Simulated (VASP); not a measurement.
# Ba (Pm-3m) in VASP: further runs

The runs below take Ba through single point, with PBE.

All numbers are computed with VASP 6.6.1; they aren't measurements. Logs are shortened: lines on timing, memory, paths and dates and some standing lists are left out, and cuts for length are marked.

### 1 The cell of the first run

It takes space group Pm-3m (No. 221, cubic). Conventional cell: a = 3.918 Å, b = 3.918 Å, c = 3.918 Å, α = 90.00°, β = 90.00°, γ = 90.00°. Ba (site symmetry m-3m) has 6 Ba at 3.92 Å within 5.1 Å.

This isn't the form of Ba at room conditions, which is bcc.

### 2 Single point, PBE

INCAR

```
SYSTEM = Ba
ALGO = Normal ; EDIFF = 1E-6
ENCUT = 500 ; GGA = PE
GGA_COMPAT = .False. ; ISIF = 2
ISMEAR = -1 ; LASPH = .True.
LCHARG = .False. ; LREAL = .False.
LWAVE = .False. ; NBANDS = 11
NELM = 120 ; PREC = Accurate
SIGMA = 0.1
```

KPOINTS

```
k-points
0
Gamma
  6 6 6
  0 0 0
```

POSCAR

```
Ba
1.0
    3.9177200000      0.0000000000      0.0000000000
    0.0000000000      3.9177200000      0.0000000000
    0.0000000000      0.0000000000      3.9177200000
Ba
1
Direct
    0.0000000000      0.0000000000      0.0000000000
```

Potentials or basis: VASP PAW PBE potentials, release 64 (Ba_sv).

On the command line:

```
$ cat potpaw_PBE.64/Ba_sv/POTCAR > POTCAR
$ mpirun -np 1 vasp_std > vasp.out
```

OUTCAR:

```text
SYSTEM = Ba
   EDIFF = 1E-6
   ENCUT = 500
   GGA = PE
   ISIF = 2
   ISMEAR = -1
   LASPH = .True.
   LREAL = .False.
   NELM = 120
   PREC = Accurate

 ion  position               nearest neighbor table
   1  0.000  0.000  0.000-

  LATTYP: Found a simple cubic cell.
 ALAT       =     3.9177200000

  Lattice vectors:

 A1 = (   3.9177200000,   0.0000000000,   0.0000000000)
 A2 = (   0.0000000000,   3.9177200000,   0.0000000000)
 A3 = (   0.0000000000,   0.0000000000,   3.9177200000)

Analysis of symmetry for initial positions (statically):
=====================================================================
 Subroutine PRICEL returns:
 Original cell was already a primitive cell.

 Routine SETGRP: Setting up the symmetry group for a
 simple cubic supercell.

 Subroutine GETGRP returns: Found 48 space group operations
 (whereof 48 operations were pure point group operations)
 out of a pool of 48 trial point group operations.

The static configuration has the point symmetry O_h .

Analysis of symmetry for dynamics (positions and initial velocities):
=====================================================================
 Subroutine PRICEL returns:
 Original cell was already a primitive cell.

 Routine SETGRP: Setting up the symmetry group for a
 simple cubic supercell.

 Subroutine GETGRP returns: Found 48 space group operations
 (whereof 48 operations were pure point group operations)
 out of a pool of 48 trial point group operations.

The dynamic configuration has the point symmetry O_h .

 Subroutine INISYM returns: Found 48 space group operations
 (whereof 48 operations are pure point group operations),
 and found     1 'primitive' translations

----------------------------------------------------------------------------------------

                                     Primitive cell

  volume of cell :      60.1312

  direct lattice vectors                    reciprocal lattice vectors
     3.917720000  0.000000000  0.000000000     0.255250503  0.000000000  0.000000000
     0.000000000  3.917720000  0.000000000     0.000000000  0.255250503  0.000000000
     0.000000000  0.000000000  3.917720000     0.000000000  0.000000000  0.255250503

  length of vectors
     3.917720000  3.917720000  3.917720000     0.255250503  0.255250503  0.255250503

  position of ions in fractional coordinates (direct lattice)
     0.000000000  0.000000000  0.000000000

  ion indices of the primitive-cell ions
   primitive index   ion index
                 1           1

----------------------------------------------------------------------------------------

 KPOINTS: k-points

Automatic generation of k-mesh.
 Grid dimensions read from file:
 generate k-points for:    6    6    6

 Generating k-lattice:

  Cartesian coordinates                     Fractional coordinates (reciprocal lattice)
     0.042541750  0.000000000  0.000000000     0.166666667  0.000000000  0.000000000
     0.000000000  0.042541750  0.000000000     0.000000000  0.166666667  0.000000000
     0.000000000  0.000000000  0.042541750     0.000000000  0.000000000  0.166666667

  Length of vectors
     0.042541750  0.042541750  0.042541750

  Shift w.r.t. Gamma in fractional coordinates (k-lattice)
     0.000000000  0.000000000  0.000000000

 Subroutine IBZKPT returns following result:
 ===========================================

 Found     20 irreducible k-points:

 Following reciprocal coordinates:
            Coordinates               Weight
  0.000000  0.000000  0.000000      1.000000
  0.166667  0.000000  0.000000      6.000000
  0.333333  0.000000  0.000000      6.000000
  0.500000  0.000000  0.000000      3.000000
  0.166667  0.166667  0.000000     12.000000
  0.333333  0.166667  0.000000     24.000000
[... 12 lines left out ...]
  0.500000  0.500000  0.333333      6.000000
  0.500000  0.500000  0.500000      1.000000
   k-points           NKPTS =     20   k-points in BZ     NKDIM =     20   number of bands    NBANDS=     11
   number of dos      NEDOS =    301   number of ions     NIONS =      1
   total plane-waves  NPLWV =  27000
   dimension x,y,z NGX =    30 NGY =   30 NGZ =   30
   dimension x,y,z NGXF=    60 NGYF=   60 NGZF=   60
   ions per type =               1
   NGX,Y,Z   is equivalent  to a cutoff of  12.73, 12.73, 12.73 a.u.
   NGXF,Y,Z  is equivalent  to a cutoff of  25.46, 25.46, 25.46 a.u.
 SYSTEM =  Ba
   PREC   = accura    normal or accurate (medium, high low for compatibility)
   ISTART =      0    job   : 0-new  1-cont  2-samecut
   ICHARG =      2    charge: 1-file 2-atom 10-const
   ISPIN  =      1    spin polarized calculation?
   LNONCOLLINEAR =      F non collinear calculations
   LSORBIT =      F    spin-orbit coupling
   LASPH  =      T    aspherical Exc in radial PAW
   ENCUT  =  500.0 eV  36.75 Ry    6.06 a.u.   7.14  7.14  7.14*2*pi/ulx,y,z
   NELM   =    120;   NELMIN=  2; NELMDL= -5     # of ELM steps
   EDIFF  = 0.1E-05   stopping-criterion for ELM
   LREAL  =      F    real-space projection
   EDIFFG = 0.1E-04   stopping-criterion for IOM
   NSW    =      0    number of steps for IOM
   IBRION =     -1    ionic relax: 0-MD 1-quasi-New 2-CG
   NFREE  =      0    steps in history (QN), initial steepest desc. (CG)
   ISIF   =      2    stress and relaxation
   ISYM   =      2    0-nonsym 1-usesym 2-fastsym
   POTIM  = 0.5000    time-step for ionic-motion
   TEBEG  =    0.0;   TEEND  =   0.0 temperature during run
   PSTRESS=    0.0 pullay stress
   NELECT =      10.0000    total number of electrons
   NUPDOWN=      -1.0000    fix difference up-down
   EMIN   =  10.00;   EMAX   =-10.00  energy-range for DOS
   EFERMI =   0.00;   METHOD = LEGACY
   ISMEAR =    -1;   SIGMA  =   0.10  broadening in eV -4-tet -1-fermi 0-gaus
   EFERMI_NEDOS =   21; number of points for ismear=-14 and -15
   IALGO  =     38    algorithm
   IMIX   =      4    mixing-type and parameters
     AMIX     =   0.40;   BMIX     =  1.00
     AMIX_MAG =   1.60;   BMIX_MAG =  1.00
  volume/ion in A,a.u.               =      60.13       405.79
  Fermi-wavevector in a.u.,A,eV,Ry     =   0.900274  1.701271 11.027434  0.810494
  Thomas-Fermi vector in A             =   2.023211
   LORBIT       =      0    0 simple, 1 ext, 2 COOP (PROOUT), +10 PAW based schemes
   GGA     = PE    functional components
   LHFCALC =     F    Hartree Fock is set to
   AEXX    =    0.0000 exact exchange contribution
   IVDW    =     0    specifies the selected vdW correction
   LEPSILON=     F    determine dielectric tensor
   LRPA    =     F    only Hartree local field effects (RPA)
 non-spin polarized calculation
  energy-cutoff  :      500.00
  volume of cell :       60.13
 maximum number of plane-waves:      1568
 NGX is ok and might be reduce to    30

 number of electron      10.0000001 magnetization

 Free energy of the ion-electron system (eV)
  ---------------------------------------------------
  ext. energy  EPLUGINS =         0.00000000
  ---------------------------------------------------
  free energy    TOTEN  =        -1.60549576 eV

  energy without entropy =       -1.56542981  energy(sigma->0) =       -1.58546278

 E-fermi :   1.7916     XC(G=0):  -7.5395

 val. band max:        1.7703384772   @ k =   0.0000   0.0000   0.0000
 cond. band min:       1.8225137237   @ k =   0.5000   0.1667   0.1667
 fundamental gap:      0.0521752465
 Fermi energy:         1.7916012830

 k-point     1 :       0.0000    0.0000    0.0000
  band No.  band energies     occupation
      1     -27.3737      2.00000
      2     -12.1887      2.00000
      3     -12.1887      2.00000
      4     -12.1887      2.00000
      5      -0.8510      2.00000
      6       1.7703      1.10592
      7       1.7703      1.10592
      8       6.7270      0.00000
      9       6.7270      0.00000
     10       6.7270      0.00000
     11       9.4717      0.00000

 k-point     2 :       0.1667    0.0000    0.0000
  band No.  band energies     occupation
      1     -27.3576      2.00000
      2     -12.3938      2.00000
      3     -12.1709      2.00000
      4     -12.1709      2.00000
      5      -0.4494      2.00000
      6       1.8987      0.51056
      7       2.1937      0.03523
      8       5.8553      0.00000
      9       5.8553      0.00000
     10       6.7910      0.00000
     11       8.1633      0.00000

 k-point     3 :       0.3333    0.0000    0.0000
  band No.  band energies     occupation
      1     -27.3251      2.00000
      2     -12.7729      2.00000
      3     -12.1350      2.00000
      4     -12.1350      2.00000
      5       0.4273      2.00000
      6       2.1900      0.03655
      7       2.7900      0.00009
      8       4.8057      0.00000
      9       4.8057      0.00000
     10       6.9257      0.00000
     11       7.5376      0.00000

 k-point     4 :       0.5000    0.0000    0.0000
  band No.  band energies     occupation
      1     -27.3087      2.00000
      2     -12.9494      2.00000
      3     -12.1169      2.00000
      4     -12.1169      2.00000
      5       1.0610      1.99866
      6       2.3590      0.00685
      7       2.5785      0.00076
      8       4.4122      0.00000
      9       4.4122      0.00000
     10       6.9969      0.00000
     11       8.7360      0.00000
[... 183 lines left out ...]
 k-point    18 :       0.5000    0.3333    0.3333
  band No.  band energies     occupation
      1     -27.2153      2.00000
      2     -12.7876      2.00000
      3     -12.6057      2.00000
      4     -12.5907      2.00000
      5       1.4892      1.90731
      6       2.1303      0.06539
      7       2.4493      0.00278
      8       5.3745      0.00000
      9       5.6220      0.00000
     10       7.2305      0.00000
     11       7.8268      0.00000

 k-point    19 :       0.5000    0.5000    0.3333
  band No.  band energies     occupation
      1     -27.1997      2.00000
      2     -12.7610      2.00000
      3     -12.7610      2.00000
      4     -12.5742      2.00000
      5       1.3582      1.97410
      6       2.1039      0.08436
      7       2.1039      0.08436
      8       5.5844      0.00000
      9       6.4938      0.00000
     10       8.2113      0.00000
     11       8.2114      0.00000

 k-point    20 :       0.5000    0.5000    0.5000
  band No.  band energies     occupation
      1     -27.1842      2.00000
      2     -12.7351      2.00000
      3     -12.7351      2.00000
      4     -12.7351      2.00000
      5       1.6768      1.51834
      6       1.6768      1.51834
      7       1.6768      1.51834
      8       5.6809      0.00000
      9       8.4158      0.00000
     10       8.4297      0.00000
     11       8.6710      0.00000

------------------------ aborting loop because EDIFF is reached ----------------------------------------

  FORCE on cell =-STRESS in cart. coord.  units (eV):
  Direction    XX          YY          ZZ          XY          YZ          ZX
  --------------------------------------------------------------------------------------
  -------------------------------------------------------------------------------------
  Total        0.1065252      0.1065252      0.1065252     -0.0000000     -0.0000000      0.0000000
  in kB        2.8383296      2.8383296      2.8383296     -0.0000000     -0.0000000      0.0000000
  external PRESSURE =       2.8383296 kB  Pullay stress =       0.0000000 kB

 VOLUME and BASIS-vectors are now :
 -----------------------------------------------------------------------------
  energy-cutoff  :      500.00
  volume of cell :       60.13
      direct lattice vectors                 reciprocal lattice vectors
     3.917720000  0.000000000  0.000000000     0.255250503  0.000000000  0.000000000
     0.000000000  3.917720000  0.000000000     0.000000000  0.255250503  0.000000000
     0.000000000  0.000000000  3.917720000     0.000000000  0.000000000  0.255250503

 POSITION                                       TOTAL-FORCE (eV/Angst)
 -----------------------------------------------------------------------------------
      0.00000      0.00000      0.00000         0.000000      0.000000      0.000000
 -----------------------------------------------------------------------------------
    total drift:                                0.000000      0.000000     -0.000000

  FREE ENERGIE OF THE ION-ELECTRON SYSTEM (eV)
  ---------------------------------------------------
  free  energy   TOTEN  =        -1.6054957595 eV

  energy  without entropy=       -1.5654298079  energy(sigma->0) =       -1.58546278
```

Run time: 9.2 s. Hardware: 1 thread of Intel Xeon Platinum 8259CL at 2.50GHz (Skylake/Cascade Lake), shared host; peak memory 0.17 GiB.

What came out:

```yaml
Free_energy: -1.6055 eV
Pressure: 0.3 GPa
Band_gap_on_the_k_mesh: zero (bands 5 and 6 overlap by 0.15 eV)
```

Caveat: spin-orbit coupling is left out, which moves the levels of the heavy elements.

### 3 Single point, PBE, non-collinear spin, zero start, spin-orbit coupling

INCAR

```
SYSTEM = Ba
PREC = Accurate
ENCUT = 500
EDIFF = 1E-6
ISMEAR = -1
SIGMA = 0.1
LREAL = .False.
LASPH = .True.
NELM = 200
ALGO = Normal
ISIF = 2
LWAVE = .False.
LCHARG = .True.
MAGMOM = 0 0 0
LORBIT = 11
LSORBIT = .True.
GGA_COMPAT = .False.
LORBMOM = .True.
GGA = PE
LVHAR = .True.
NBANDS = 21
```

KPOINTS

```
Automatic mesh
0
Gamma
  6 6 6
  0 0 0
```

POSCAR is that of step 2.

Potentials or basis: VASP PAW PBE potentials, release 64 (Ba_sv).

On the command line:

```
$ cat potpaw_PBE.64/Ba_sv/POTCAR > POTCAR
$ mpirun -np 1 vasp_ncl > vasp.out
```

Run time: 39 s. Hardware: 1 thread of Intel Xeon Platinum 8259CL at 2.50GHz (Skylake/Cascade Lake), shared host; peak memory 0.28 GiB.

The run converged. Its results:

```
Free energy                                           : -1.8051 eV
Pressure                                              : 0.3 GPa
Net moment                                            : 0.00 μB per cell
Valence electrons inside the program's atomic spheres : Ba 7.94
```

Moments on the atoms (μB; x, y, z):
```
Ba  0.00 0.00 0.00
```

The gap in the log of VASP goes by the Fermi energy; the results here count the filled bands.